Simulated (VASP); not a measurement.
# Ru (P6/mmm) in VASP: further runs

Runs on Ru. Level: PBE. Tasks: single point.

Everything below comes from runs of VASP 6.6.1. Logs are shortened: lines on timing, memory, paths and dates and some standing lists are left out, and cuts for length are marked.

## (1) The cell of the first run

The structure is hexagonal, space group P6/mmm (No. 191). The conventional cell has a = 4.268 Å, b = 4.268 Å, c = 2.682 Å, α = 90.00°, β = 90.00°, γ = 120.00°. Within 3.5 Å of Ru (site symmetry 6/mmm) lie 14 Ru at 2.68 to 2.81 Å. Ru (site symmetry -6m2) has 11 Ru at 2.46 to 2.81 Å within 3.3 Å.

This isn't the form of Ru at room conditions, which is hcp.

## (2) Single point, PBE

The input, INCAR:

```
SYSTEM = Ru
PREC = Accurate
ENCUT = 520
EDIFF = 1E-7
ISMEAR = 1
SIGMA = 0.1
LREAL = .FALSE.
LASPH = .TRUE.
NELM = 60
ALGO = Fast
ISIF = 2
LWAVE = .FALSE.
LCHARG = .TRUE.
GGA = PE
LELF = .TRUE.
LVHAR = .TRUE.
NBANDS = 28
```

The input, KPOINTS:

```
regular mesh
0
G
  12 12 16
  0 0 0
```

The input, POSCAR:

```
Ru
1.0
    4.2678699331      0.0000000000      0.0000000000
   -2.1339349666      3.6960837821      0.0000000000
    0.0000000000      0.0000000000      2.6824126959
Ru
3
Direct
    0.0000000000      0.0000000000      0.0000000000
    0.3333333333      0.6666666667      0.5000000000
    0.6666666667      0.3333333333      0.5000000000
```

Potentials or basis: VASP PAW PBE potentials, release 64 (Ru_pv).

Run with:

```console
> cat potpaw_PBE.64/Ru_pv/POTCAR > POTCAR
> mpirun -np 1 vasp_std > vasp.out
```

OUTCAR:

```text
SYSTEM = Ru
   PREC = Accurate
   ENCUT = 520
   EDIFF = 1E-7
   ISMEAR = 1
   LREAL = .FALSE.
   LASPH = .TRUE.
   NELM = 60
   ISIF = 2
   GGA = PE

 ion  position               nearest neighbor table
   1  0.000  0.000  0.000-   2 2.81   3 2.81   2 2.81   3 2.81   3 2.81   3 2.81   2 2.81   2 2.81
                             3 2.81   3 2.81   2 2.81   2 2.81
   2  0.333  0.667  0.500-   3 2.46   3 2.46   3 2.46   1 2.81   1 2.81   1 2.81   1 2.81   1 2.81
                             1 2.81
   3  0.667  0.333  0.500-   2 2.46   2 2.46   2 2.46   1 2.81   1 2.81   1 2.81   1 2.81   1 2.81
                             1 2.81

  LATTYP: Found a hexagonal cell.
 ALAT       =     4.2678699331
 C/A-ratio  =     0.6285132251

  Lattice vectors:

 A1 = (   4.2678699331,   0.0000000000,   0.0000000000)
 A2 = (  -2.1339349666,   3.6960837821,   0.0000000000)
 A3 = (   0.0000000000,   0.0000000000,   2.6824126959)

Analysis of symmetry for initial positions (statically):
=====================================================================
 Subroutine PRICEL returns:
 Original cell was already a primitive cell.

 Routine SETGRP: Setting up the symmetry group for a
 hexagonal supercell.

 Subroutine GETGRP returns: Found 24 space group operations
 (whereof 24 operations were pure point group operations)
 out of a pool of 24 trial point group operations.

The static configuration has the point symmetry D_6h.

Analysis of symmetry for dynamics (positions and initial velocities):
=====================================================================
 Subroutine PRICEL returns:
 Original cell was already a primitive cell.

 Routine SETGRP: Setting up the symmetry group for a
 hexagonal supercell.

 Subroutine GETGRP returns: Found 24 space group operations
 (whereof 24 operations were pure point group operations)
 out of a pool of 24 trial point group operations.

The dynamic configuration has the point symmetry D_6h.

 Subroutine INISYM returns: Found 24 space group operations
 (whereof 24 operations are pure point group operations),
 and found     1 'primitive' translations

----------------------------------------------------------------------------------------

                                     Primitive cell

  volume of cell :      42.3135

  direct lattice vectors                    reciprocal lattice vectors
     4.267869933  0.000000000  0.000000000     0.234308921  0.135278319  0.000000000
    -2.133934967  3.696083782  0.000000000     0.000000000  0.270556637  0.000000000
     0.000000000  0.000000000  2.682412696     0.000000000  0.000000000  0.372798713

  length of vectors
     4.267869933  4.267869933  2.682412696     0.270556638  0.270556637  0.372798713

  position of ions in fractional coordinates (direct lattice)
     0.000000000  0.000000000  0.000000000
     0.333333333  0.666666667  0.500000000
     0.666666667  0.333333333  0.500000000

  ion indices of the primitive-cell ions
   primitive index   ion index
                 1           1
                 2           2
                 3           3

----------------------------------------------------------------------------------------

 KPOINTS: regular mesh

Automatic generation of k-mesh.
 Grid dimensions read from file:
 generate k-points for:   12   12   16

 Generating k-lattice:

  Cartesian coordinates                     Fractional coordinates (reciprocal lattice)
     0.019525743  0.011273193  0.000000000     0.083333333  0.000000000  0.000000000
     0.000000000  0.022546386  0.000000000     0.000000000  0.083333333  0.000000000
     0.000000000  0.000000000  0.023299920     0.000000000  0.000000000  0.062500000

  Length of vectors
     0.022546386  0.022546386  0.023299920

  Shift w.r.t. Gamma in fractional coordinates (k-lattice)
     0.000000000  0.000000000  0.000000000

 Subroutine IBZKPT returns following result:
 ===========================================

 Found    171 irreducible k-points:

 Following reciprocal coordinates:
            Coordinates               Weight
  0.000000  0.000000  0.000000      1.000000
  0.083333 -0.000000  0.000000      6.000000
  0.166667 -0.000000  0.000000      6.000000
  0.250000 -0.000000  0.000000      6.000000
  0.333333  0.000000  0.000000      6.000000
  0.416667 -0.000000  0.000000      6.000000
[... 16 lines left out ...]
  0.250000 -0.000000  0.062500     12.000000
  0.333333  0.000000  0.062500     12.000000
 [... further k-points ...]
   k-points           NKPTS =    171   k-points in BZ     NKDIM =    171   number of bands    NBANDS=     28
   number of dos      NEDOS =    301   number of ions     NIONS =      3
   total plane-waves  NPLWV =  20480
   dimension x,y,z NGX =    32 NGY =   32 NGZ =   20
   dimension x,y,z NGXF=    64 NGYF=   64 NGZF=   40
   ions per type =               3
   NGX,Y,Z   is equivalent  to a cutoff of  12.46, 12.46, 12.40 a.u.
   NGXF,Y,Z  is equivalent  to a cutoff of  24.93, 24.93, 24.79 a.u.
 SYSTEM =  Ru
   PREC   = accura    normal or accurate (medium, high low for compatibility)
   ISTART =      0    job   : 0-new  1-cont  2-samecut
   ICHARG =      2    charge: 1-file 2-atom 10-const
   ISPIN  =      1    spin polarized calculation?
   LNONCOLLINEAR =      F non collinear calculations
   LSORBIT =      F    spin-orbit coupling
   LASPH  =      T    aspherical Exc in radial PAW
   ENCUT  =  520.0 eV  38.22 Ry    6.18 a.u.   7.94  7.94  4.99*2*pi/ulx,y,z
   NELM   =     60;   NELMIN=  2; NELMDL= -5     # of ELM steps
   EDIFF  = 0.1E-06   stopping-criterion for ELM
   LREAL  =      F    real-space projection
   EDIFFG = 0.1E-05   stopping-criterion for IOM
   NSW    =      0    number of steps for IOM
   IBRION =     -1    ionic relax: 0-MD 1-quasi-New 2-CG
   NFREE  =      0    steps in history (QN), initial steepest desc. (CG)
   ISIF   =      2    stress and relaxation
   ISYM   =      2    0-nonsym 1-usesym 2-fastsym
   POTIM  = 0.5000    time-step for ionic-motion
   TEBEG  =    0.0;   TEEND  =   0.0 temperature during run
   PSTRESS=    0.0 pullay stress
   NELECT =      42.0000    total number of electrons
   NUPDOWN=      -1.0000    fix difference up-down
   EMIN   =  10.00;   EMAX   =-10.00  energy-range for DOS
   EFERMI =   0.00;   METHOD = LEGACY
   ISMEAR =     1;   SIGMA  =   0.10  broadening in eV -4-tet -1-fermi 0-gaus
   EFERMI_NEDOS =   21; number of points for ismear=-14 and -15
   IALGO  =     68    algorithm
   IMIX   =      4    mixing-type and parameters
     AMIX     =   0.40;   BMIX     =  1.00
     AMIX_MAG =   1.60;   BMIX_MAG =  1.00
  volume/ion in A,a.u.               =      14.10        95.18
  Fermi-wavevector in a.u.,A,eV,Ry     =   1.633046  3.086009 36.284548  2.666839
  Thomas-Fermi vector in A             =   2.724916
   LORBIT       =      0    0 simple, 1 ext, 2 COOP (PROOUT), +10 PAW based schemes
   GGA     = PE    functional components
   LHFCALC =     F    Hartree Fock is set to
   AEXX    =    0.0000 exact exchange contribution
   IVDW    =     0    specifies the selected vdW correction
   LEPSILON=     F    determine dielectric tensor
   LRPA    =     F    only Hartree local field effects (RPA)
 non-spin polarized calculation
 RMM-DIIS sequential band-by-band and
 Methfessel and Paxton  Order N= 1 SIGMA  =   0.10
  energy-cutoff  :      520.00
  volume of cell :       42.31
 maximum number of plane-waves:      1155
 NGX is ok and might be reduce to    32

 number of electron      42.0000006 magnetization

 Free energy of the ion-electron system (eV)
  ---------------------------------------------------
  ext. energy  EPLUGINS =         0.00000000
  ---------------------------------------------------
  free energy    TOTEN  =       -26.92333314 eV

  energy without entropy =      -26.92228875  energy(sigma->0) =      -26.92298501

 E-fermi :  12.3335     XC(G=0): -13.8667

 val. band max:       12.3320488505   @ k =   0.0833   0.0833   0.3125
 cond. band min:      12.3340515915   @ k =   0.4167   0.1667   0.1875
 fundamental gap:      0.0020027410
 Fermi energy:        12.3335425056

 k-point     1 :       0.0000    0.0000    0.0000
  band No.  band energies     occupation
      1     -31.2344      2.00000
      2     -31.2344      2.00000
      3     -30.8519      2.00000
      4     -30.8519      2.00000
      5     -30.5770      2.00000
      6     -30.3320      2.00000
[... 20 lines left out ...]
     27      21.5892      0.00000
     28      21.6446      0.00000

 k-point     2 :       0.0833   -0.0000    0.0000
  band No.  band energies     occupation
      1     -31.2523      2.00000
      2     -31.2375      2.00000
      3     -30.8301      2.00000
      4     -30.8257      2.00000
      5     -30.5720      2.00000
      6     -30.3347      2.00000
[... 20 lines left out ...]
     27      20.2323      0.00000
     28      22.0387      0.00000

 k-point     3 :       0.1667   -0.0000    0.0000
  band No.  band energies     occupation
      1     -31.2939      2.00000
      2     -31.2361      2.00000
      3     -30.7770      2.00000
      4     -30.7609      2.00000
      5     -30.5576      2.00000
      6     -30.3781      2.00000
[... 20 lines left out ...]
     27      18.8759      0.00000
     28      22.1222      0.00000

 k-point     4 :       0.2500   -0.0000    0.0000
  band No.  band energies     occupation
      1     -31.3406      2.00000
      2     -31.2136      2.00000
      3     -30.7122      2.00000
      4     -30.6847      2.00000
      5     -30.5350      2.00000
      6     -30.4800      2.00000
[... 578 lines left out ...]
     27      19.0160      0.00000
     28      22.1138      0.00000

 k-point    23 :       0.2500   -0.0000    0.0625
  band No.  band energies     occupation
      1     -31.3355      2.00000
      2     -31.2097      2.00000
      3     -30.7099      2.00000
      4     -30.6880      2.00000
      5     -30.5503      2.00000
      6     -30.4869      2.00000
[... 20 lines left out ...]
     27      17.7259      0.00000
     28      22.2352      0.00000

 k-point    24 :       0.3333    0.0000    0.0625
  band No.  band energies     occupation
      1     -31.3743      2.00000
      2     -31.1596      2.00000
      3     -30.6565      2.00000
      4     -30.6497      2.00000
      5     -30.5738      2.00000
      6     -30.5178      2.00000
[... 20 lines left out ...]
     27      16.5012      0.00000
     28      22.3735      0.00000

 [... further k-points ...]

------------------------ aborting loop because EDIFF is reached ----------------------------------------

  FORCE on cell =-STRESS in cart. coord.  units (eV):
  Direction    XX          YY          ZZ          XY          YZ          ZX
  --------------------------------------------------------------------------------------
  -------------------------------------------------------------------------------------
  Total       -0.0013273     -0.0013273      0.0204202      0.0000000      0.0000000     -0.0000000
  in kB       -0.0502569     -0.0502569      0.7732008      0.0000000      0.0000000     -0.0000000
  external PRESSURE =       0.2242290 kB  Pullay stress =       0.0000000 kB

 VOLUME and BASIS-vectors are now :
 -----------------------------------------------------------------------------
  energy-cutoff  :      520.00
  volume of cell :       42.31
      direct lattice vectors                 reciprocal lattice vectors
     4.267869933  0.000000000  0.000000000     0.234308921  0.135278319  0.000000000
    -2.133934967  3.696083782  0.000000000     0.000000000  0.270556637  0.000000000
     0.000000000  0.000000000  2.682412696     0.000000000  0.000000000  0.372798713

 POSITION                                       TOTAL-FORCE (eV/Angst)
 -----------------------------------------------------------------------------------
      0.00000      0.00000      0.00000        -0.000000      0.000000      0.000000
     -0.00000      2.46406      1.34121        -0.000000      0.000000      0.000000
      2.13393      1.23203      1.34121         0.000000     -0.000000      0.000000
 -----------------------------------------------------------------------------------
    total drift:                               -0.000000      0.000000      0.000000

  FREE ENERGIE OF THE ION-ELECTRON SYSTEM (eV)
  ---------------------------------------------------
  free  energy   TOTEN  =       -26.9233331437 eV

  energy  without entropy=      -26.9222887490  energy(sigma->0) =      -26.92298501
```

It took 66 s on 1 thread of Intel Xeon 6975P-C (Granite Rapids), shared host; peak memory 0.26 GiB.

Results:

* Free energy: -26.9233 eV
* Pressure: 0.0 GPa
* Band gap on the k mesh: zero (bands 21 and 22 overlap by 2.43 eV)

Levels at points of the mesh, in eV from the Fermi level:
```tsv
k point	band 19	band 20	band 21	band 22	band 23	band 24
(0.00, 0.00, 0.00)	-2.08	-1.41	-1.41	-1.30	-1.30	1.63
(0.50, 0.00, 0.00)	-1.15	-1.08	0.38	0.76	0.79	0.81
(0.00, 0.00, 0.50)	-1.91	0.64	0.64	1.31	1.31	2.37
(0.50, 0.00, 0.50)	-0.75	-0.51	0.30	0.93	1.25	2.07
```

(Part 1 of 2 ends here.)
